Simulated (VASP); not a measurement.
Input of a VASP 6.6.1 run:

The input INCAR:

```
PREC = Accurate
ENCUT = 500
EDIFF = 1E-7
ISMEAR = -1
SIGMA = 0.02
LREAL = False
LASPH = True
NELM = 120
ALGO = Normal
ISIF = 3
LWAVE = False
LCHARG = False
LDIPOL = True
IDIPOL = 3
DIPOL = 0.5 0.5 0.296
GGA = CA
IBRION = 2
NSW = 80
EDIFFG = -0.005
GGA_COMPAT = False
NELMIN = 4
NELMDL = -8
LATTICE_CONSTRAINTS = .TRUE. .TRUE. .FALSE.
```

KPOINTS

```
Automatic mesh
0
Gamma
  12 12 1
```

File POSCAR:

```
OsBrCl
1.0
    3.5611424481      0.0000000000      0.0000000000
   -1.7805712241      3.0840398266      0.0000000000
    0.0000000000      0.0000000000     30.3612913624
Os Cl Br
1 1 1
Direct
    0.3333333333      0.6666666667      0.2895944300
    0.6666666667      0.3333333333      0.3507391057
    0.6666666667      0.3333333333      0.2489567016
```

Potentials or basis: VASP PAW LDA potentials, release 64 (Os, Cl, Br).

Launch:

```sh
$ cat potpaw_LDA.64/Os/POTCAR potpaw_LDA.64/Cl/POTCAR potpaw_LDA.64/Br/POTCAR > POTCAR
$ mpirun -np 1 vasp_std > vasp.out
```

What does it give for the band gap on the k mesh?

0.30 eV (least direct gap 0.81 eV).

Predict the space group after relaxing (to 0.1 Å).

P3m1 (No. 156).

Forces on the atoms (eV/Å):
```
Os   0.000  0.000 -0.004
Cl   0.000  0.000  0.001
Br   0.000  0.000  0.003
```

Caveat: the relaxation moved the vacuum too, so the length across it says nothing of the material; spin-orbit coupling is left out, which moves the levels of the heavy elements.

Run time: the LDA cell relaxation behind this (3 atoms in its input) took 10 min on one MPI rank of Intel Xeon 6975P-C (Granite Rapids). The host was shared with other jobs, which can slow a run.
